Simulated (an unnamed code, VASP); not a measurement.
**One calculation of CsHf2Os, two programs**

The input INCAR:

```
  PREC = Accurate
  ENCUT = 600
  EDIFF = 1E-7
  ISMEAR = 0
  SIGMA = 0.1
  LREAL = False
  LASPH = True
  NELM = 60
  ALGO = Normal
  ISIF = 3
  LWAVE = False
  LCHARG = False
  GGA = PE
  IBRION = 2
  NSW = 90
  EDIFFG = -0.04
```

File KPOINTS:

```
regular mesh
0
Gamma
  6 6 1
```

Contents of POSCAR:

```
CsHf2Os
1.0
    3.6181183042      0.0000000000      0.0000000000
   -1.8090591521      3.1333823653      0.0000000000
    0.0000000000      0.0000000000     16.1929770257
Cs Hf Os
2 4 2
Direct
    0.3333333333      0.6666666667      0.7500000000
    0.6666666667      0.3333333333      0.2500000000
    0.3333333333      0.6666666667      0.4140000000
    0.6666666667      0.3333333333      0.9140000000
    0.6666666667      0.3333333333      0.5860000000
    0.3333333333      0.6666666667      0.0860000000
    0.0000000000      0.0000000000      0.5000000000
    0.0000000000      0.0000000000      0.0000000000
```

Input for the unnamed code:

```yaml
crystal:
  lattice:
    - [3.6181183042, 0.0, 0.0]
    - [-1.8090591521, 3.1333823653, 0.0]
    - [0.0, 0.0, 16.1929770257]
  atoms:
    - { symbol: Cs, position: [0.3333333333, 0.6666666667, 0.75] }
    - { symbol: Cs, position: [0.6666666667, 0.3333333333, 0.25] }
    - { symbol: Hf, position: [0.3333333333, 0.6666666667, 0.414] }
    - { symbol: Hf, position: [0.6666666667, 0.3333333333, 0.914] }
    - { symbol: Hf, position: [0.6666666667, 0.3333333333, 0.586] }
    - { symbol: Hf, position: [0.3333333333, 0.6666666667, 0.086] }
    - { symbol: Os, position: [0.0, 0.0, 0.5] }
    - { symbol: Os, position: [0.0, 0.0, 0.0] }
basis:
  ecutwfc: 420
kpoints:
  mp_grid: { grid: [6, 6, 1] }
hamiltonian:
  xc: pbe
scf:
  occupations: { method: gaussian, width: 0.1 }
  lower_state_search: "off"
output:
  forces: true
  stress: true
  eigenvalues: true
relax:
  adjacent_minimum: "off"
  f_tol: 0.04
  max_steps: 70
  cell: { stress_tol: 0.4 }
```

Alike in both runs: task relaxation of cell and atoms; functional PBE; k mesh 6 × 6 × 1; occupations gaussian, width 0.1 eV; no spin polarisation.

```csv
,VASP,unnamed code
version,VASP 6.6.1,unnamed code
potentials or method,"VASP PAW PBE potentials, release 64 (Cs_sv, Hf_pv, Os)","scalar-relativistic, plane waves, PAW"
plane-wave cutoff (eV),600,420
valence electrons in the cell,74,154
```

```csv
,VASP,unnamed code,unnamed code less VASP
"gap on the k mesh at the Fermi level, each at its own relaxed structure (eV)",none,none,-
relaxed volume (Å³/atom),33.88,34.18,+0.297
relaxed length of the cell vector where the two differ most in proportion (Å),4.141,4.157,+0.0155
```

A gap of «none» marks a metal or a gap that the smearing closes. VASP's potentials hold 74 valence electrons a cell and the unnamed code's 154, so a difference there can come from the potentials and not from the codes.

The k mesh is coarse, so the values compare programs but aren't converged. Spin-orbit coupling is off throughout. Noted on VASP's run: the volume moved by over 15 %.

Cost of the runs:

- unnamed code: 107 s of wall time on 1 thread of an Intel Xeon Platinum 8259CL (Skylake/Cascade Lake), started by `dft run input.yaml --threads 1 --pin off --max-ram 2560MiB --backend cpu --events-out ev --progress --plain --runs-dir out`.

Each run was timed once on a shared host, so it is rough. The unnamed code's time covers its whole relaxation, of 10 steps. The unnamed code was a development build. These times show the scale of the cost.
